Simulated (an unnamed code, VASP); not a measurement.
Two plane-wave programs on CsW

File INCAR:

```
SYSTEM = CsW
ALGO = Normal
EDIFF = 1E-7
EDIFFG = -0.01
ENCUT = 500
GGA = PE
GGA_COMPAT = .False.
IBRION = 2
ISIF = 3
ISMEAR = 0
LASPH = .True.
LCHARG = .False.
LREAL = .False.
LWAVE = .False.
NELM = 120
NELMIN = 4
NSW = 100
PREC = Accurate
SIGMA = 0.1
```

KPOINTS

```
k-points
0
Gamma
  12 12 12
  0 0 0
```

POSCAR

```
CsW
1.0
    0.0000000000      4.4853613700      4.4853613700
    4.4853613700      0.0000000000      4.4853613700
    4.4853613700      4.4853613700      0.0000000000
Cs W
1 1
Direct
    0.0000000000      0.0000000000      0.0000000000
    0.7500000000      0.7500000000      0.7500000000
```

Input for the unnamed code:

```yaml
crystal:
  lattice:
    - [0.0, 4.48536137, 4.48536137]
    - [4.48536137, 0.0, 4.48536137]
    - [4.48536137, 4.48536137, 0.0]
  atoms:
    - { symbol: Cs, position: [0.0, 0.0, 0.0] }
    - { symbol: W, position: [0.75, 0.75, 0.75] }
basis:
  ecutwfc: 420
kpoints:
  mp_grid: { grid: [12, 12, 12] }
hamiltonian:
  xc: pbe
scf:
  occupations: { method: gaussian, width: 0.1 }
output:
  forces: true
  stress: true
  eigenvalues: true
  write_density: true
  write_potential: true
  elf: true
  volumetric_format: npy
relax:
  adjacent_minimum: "off"
  f_tol: 0.01
  max_steps: 80
  cell: { stress_tol: 0.05 }
```

Alike in both runs: task relaxation of cell and atoms; functional PBE; k mesh 12 × 12 × 12; occupations gaussian, width 0.1 eV; no spin polarisation.

|  | VASP | unnamed code |
| --- | --- | --- |
| version | VASP 6.6.1 | unnamed code |
| potentials or method | VASP PAW PBE potentials, release 64 (Cs_sv, W_sv) | scalar-relativistic, plane waves, PAW |
| plane-wave cutoff (eV) | 500 | 420 |
| valence electrons in the cell | 23 | 23 |

|  | VASP | unnamed code | unnamed code less VASP |
| --- | --- | --- | --- |
| gap on the k mesh at the Fermi level, each at its own relaxed structure (eV) | none | none | - |
| relaxed volume (Å³/atom) | 33.80 | 31.39 | -2.410 |
| relaxed length of the cell vector where the two differ most in proportion (Å) | 4.572 | 4.461 | -0.1114 |

A gap of «none» marks a metal or a gap that the smearing closes. One of these differences is far larger than is usual between the two programs; its cause wasn't traced.

Spin-orbit coupling is off throughout. Noted on VASP's run: the volume moved by over 15 %.

Cost of the runs:

- unnamed code: 209 s of wall time on 1 thread of an Arm Neoverse V2, started by `dft run input.yaml --threads 1 --pin off --max-ram 2048MiB --backend cpu --events-out ev --progress --plain --runs-dir out`.

Each time is that of a single run on a shared host, so it is rough. The unnamed code's time covers its whole relaxation, of 12 steps. The unnamed code was a development build. These times show the scale of the cost.
